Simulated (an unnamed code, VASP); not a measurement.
W: VASP beside the unnamed code

Contents of INCAR:

```
SYSTEM = W
PREC = Accurate
ENCUT = 520
EDIFF = 1E-7
ISMEAR = 0
SIGMA = 0.1
LREAL = .FALSE.
LASPH = .TRUE.
NELM = 100
ALGO = Fast
ISIF = 2
LWAVE = .FALSE.
LCHARG = .FALSE.
GGA = PS
NBANDS = 13
```

The input KPOINTS:

```
Automatic mesh
0
G
  18 18 18
  0 0 0
```

The input POSCAR:

```
W
1.0
   -1.5619038320      1.5619038320      1.5619038320
    1.5619038320     -1.5619038320      1.5619038320
    1.5619038320      1.5619038320     -1.5619038320
W
1
Direct
    0.0000000000      0.0000000000      0.0000000000
```

Input for the unnamed code:

```yaml
crystal:
  lattice:
    - [-1.561903832, 1.561903832, 1.561903832]
    - [1.561903832, -1.561903832, 1.561903832]
    - [1.561903832, 1.561903832, -1.561903832]
  atoms:
    - { symbol: W, position: [0.0, 0.0, 0.0] }
basis:
  ecutwfc: 420
kpoints:
  mp_grid: { grid: [18, 18, 18] }
hamiltonian:
  xc: pbesol
scf:
  occupations: { method: gaussian, width: 0.1 }
output:
  forces: true
  stress: true
  eigenvalues: true
```

Alike in both runs: task single point; functional PBEsol; k mesh 18 × 18 × 18; occupations gaussian, width 0.1 eV; no spin polarisation.

```csv
,VASP,unnamed code
version,VASP 6.6.1,unnamed code
potentials or method,"VASP PAW PBE potentials, release 64 (W_sv)","scalar-relativistic, plane waves, PAW"
plane-wave cutoff (eV),520,420
valence electrons in the cell,14,14
```

VASP gave:

```
gap on the k mesh at the Fermi level (eV) : none
pressure (GPa)                            : 10.9
```

Problem. Which values does the unnamed code return?

Solution. gap on the k mesh at the Fermi level (eV): none; pressure (GPa): 10.1.

VASP's potentials were made for PBE, not for PBEsol. A gap of «none» marks a metal or a gap that the smearing closes.

Spin-orbit coupling is off throughout.

Run times:

- unnamed code: 4.5 s of wall time on 1 thread (processor not recorded), started by `dft run input.yaml --threads 1 --pin off --max-ram 1331MiB --backend cpu --events-out ev --progress --plain --runs-dir out`.

Each run was timed once on a host shared with other jobs, which can slow it. A run may also have computed things that aren't shown. The unnamed code was a development build. These times show the scale of the cost.
